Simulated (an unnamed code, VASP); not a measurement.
# One calculation of In2GeO6, two programs

```
In Ge O
1.0
     0.00000    3.69422    3.69422
     3.69422    0.00000    3.69422
     3.69422    3.69422    0.00000
In Ge O
2 1 6
Cartesian
  1.8471 1.8471 1.8471
  5.5413 5.5413 5.5413
  0.0000 0.0000 0.0000
  1.8453 3.6942 3.6942
  3.6942 1.8453 3.6942
  5.5431 3.6942 3.6942
  3.6942 5.5431 3.6942
  3.6942 3.6942 1.8453
  3.6942 3.6942 5.5431
```

Change from the starting cell: species swapped into the K2MoCl6 type (Fm-3m, No. 225).

Alike in both runs: task relaxation of cell and atoms; functional PBE; k mesh 10 × 10 × 10; occupations gaussian, width 0.1 eV; no spin polarisation.

```csv
,VASP,unnamed code
version,VASP 6.6.1,unnamed code
potentials or method,"VASP PAW PBE potentials, release 64 (In_d, Ge_d, O)","scalar-relativistic, plane waves, PAW"
plane-wave cutoff (eV),600,420
valence electrons in the cell,76,76
```

|  | VASP | unnamed code | unnamed code less VASP |
| --- | --- | --- | --- |
| gap on the k mesh at the Fermi level, each at its own relaxed structure (eV) | none | none | - |
| relaxed volume (Å³/atom) | 11.23 | 11.23 | +0.003 |
| relaxed length of the cell vector where the two differ most in proportion (Å) | 5.229 | 5.229 | +0.0005 |

A gap of «none» marks a metal or a gap that the smearing closes.

Cost of the runs:

|  | VASP | unnamed code |
| --- | --- | --- |
| wall time | not given | 97 s |
| run on | 1 core | 1 thread |
| processor | Intel Xeon 6975P-C (Granite Rapids) | Arm Neoverse N1 |
| launch command | `mpirun -np 1 vasp_std > vasp.out` | `dft run input.yaml --threads 1 --pin off --max-ram 2048MiB --backend cpu --events-out ev --progress --plain --runs-dir out` |

Each time is that of a single run on a host shared with other jobs, which can slow it. The unnamed code's time covers its whole relaxation, of 4 steps. The unnamed code was a development build. These times show the scale of the cost.
